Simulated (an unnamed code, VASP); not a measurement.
## Al2InAs3: VASP beside the unnamed code

```
Al As In
1.0
    -2.09376    6.28438    2.96716
     2.09376   -6.28438    2.96716
     2.09376    6.28438   -2.96716
Al As In
2 3 1
Direct
  0.66879 0.99995 0.66884
  0.33111 0.99995 0.33116
  0.43842 0.26321 0.17521
  0.08799 0.26321 0.82479
  0.72260 0.22260 0.50000
  0.00109 0.00109 0.00000
```

Alike in both runs: task single point; functional r2SCAN; k mesh 6 × 6 × 6; no spin polarisation.

|  | VASP | unnamed code |
| --- | --- | --- |
| version | VASP 6.6.1 | unnamed code |
| potentials or method | VASP PAW PBE potentials, release 64 (Al, As, In_d) | plane waves, PAW |
| plane-wave cutoff (eV) | 550 | 500 |
| occupations | gaussian, width 0.01 eV | fixed |
| valence electrons in the cell | 34 | 64 |

VASP gave:

- gap on the k mesh at the Fermi level (eV): 1.21
- pressure (GPa): -3.6
- rms of the force components (eV/Å): 0.017

Problem. Which values does the unnamed code return?

Solution. gap on the k mesh at the Fermi level (eV): 1.21; pressure (GPa): -3.6; rms of the force components (eV/Å): 0.018.

VASP's potentials were made for PBE, not for r2SCAN. VASP's potentials hold 34 valence electrons a cell and the unnamed code's 64, so a difference there can come from the potentials and not from the codes.

Time and hardware:

|  | VASP | unnamed code |
| --- | --- | --- |
| wall time | not given | 28 s |
| run on | 1 core | 2 threads |
| processor | virtual AMD Turin | Arm Neoverse V1 |
| launch command | `mpirun -np 1 vasp_std > vasp.out` | `dft run input.yaml --threads 2 --pin off --max-ram 3686MiB --backend cpu --events-out ev --progress --plain --runs-dir out` |

Each time is that of a single run on a host shared with other jobs, which can slow it. A time includes anything else that the run computed. The unnamed code was a development build.
